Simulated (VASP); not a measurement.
Runs of VASP 6.6.1 on Nd. The structure is that of space group Im-3m (No. 229), or close to it. The cells are those of the table. This isn't the form of Nd at room conditions, which is double hcp.

```tsv
cell	gap on the mesh (eV)	pressure (GPa)	moment (μB)
a = 3.398 Å, angles 109.5°, 1 atom	none	-1.3	(d)
a = 3.244 Å, angles 109.5°, 1 atom	none	(b)	(a)
a = 3.255 Å, angles 109.5°, 1 atom	none	0.9	4.09
a = 3.262 Å, angles 109.5°, 1 atom	none	(c)	4.10
a = 3.235 Å, angles 109.5°, 1 atom	none	1.4	4.07
a = 3.290 Å, angles 109.5°, 1 atom	none	0.1	4.12
```

Alike in all rows: task single point; level PBEsol; potentials or basis VASP PAW PBE potentials, release 64 (Nd); spin collinear, ferromagnetic start; k mesh 7 × 7 × 7; cutoff (eV) 600; smearing fermi-dirac 0.1 eV.

Fill in the values left out.

(a) 4.08; (b) 1.2; (c) 0.7; (d) 4.21.

Caveats: the magnetic or orbital state may not be the lowest; the PAW data sets were made with another functional, which shifts forces and pressure a little; spin-orbit coupling is left out, which moves the levels of the heavy elements; semilocal functionals describe open f shells poorly, which spoils levels, moments and volumes.

A k mesh can miss the band edges, and the runs leave out spin-orbit coupling on Nd.

A gap of «none» marks levels without a gap at the run's occupations.

Run times: 6 timed runs behind this (PBEsol single point) took 39 to 55 s of wall time each (median 44 s), on one MPI rank of Intel Xeon 8481C. Launch command: `mpirun -np 1 vasp_std > vasp.out`. The hosts were shared, so the times are rough.
